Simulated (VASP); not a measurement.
AlAs: single point with revPBE

Crystal: AlAs.

```
As Al
1.0
     0.00000    2.83040    2.83040
     2.83040    0.00000    2.83040
     2.83040    2.83040    0.00000
As Al
1 1
Direct
  0.75000 0.75000 0.75000
  0.00000 0.00000 0.00000
```

- Program: VASP 6.6.1
- Task: single point
- Functional: revPBE
- Potentials or basis: VASP PAW PBE potentials, release 64 (As, Al)
- Cutoff: 500 eV
- k mesh: 8 × 8 × 8
- Occupations: fermi-dirac, width 0.05 eV
- Spin: no spin polarisation
- Dipole correction: no
- Further INCAR settings: ALGO = Normal; EDIFF = 1e-06; NBANDS = 11

The pressure is 3.9 GPa and the band gap on the k mesh is 1.49 eV (least direct gap 2.16 eV).

Levels at points of the mesh, in eV from the valence-band top:
```tsv
k point	band 1	band 2	band 3	band 4	band 5	band 6	band 7	band 8	band 9
(0.00, 0.00, 0.00)	-11.84	0.00	0.00	0.00	2.16	4.31	4.31	4.31	8.99
(0.50, 0.00, 0.00)	-10.42	-5.54	-0.82	-0.82	2.22	4.70	4.70	7.84	11.31
(0.50, 0.50, 0.00)	-9.87	-5.41	-2.17	-2.17	1.49	2.35	10.39	10.39	11.88
```

Wall time 13 s on 1 thread of Intel(R) Xeon(R) Platinum 8375C CPU @ 2.90GHz (Ice Lake) (shared host), peak memory 0.16 GiB.

Caveat: the cell stands under pressure; the PAW data sets were made with another functional, which shifts forces and pressure a little. A k mesh can miss the band edges.
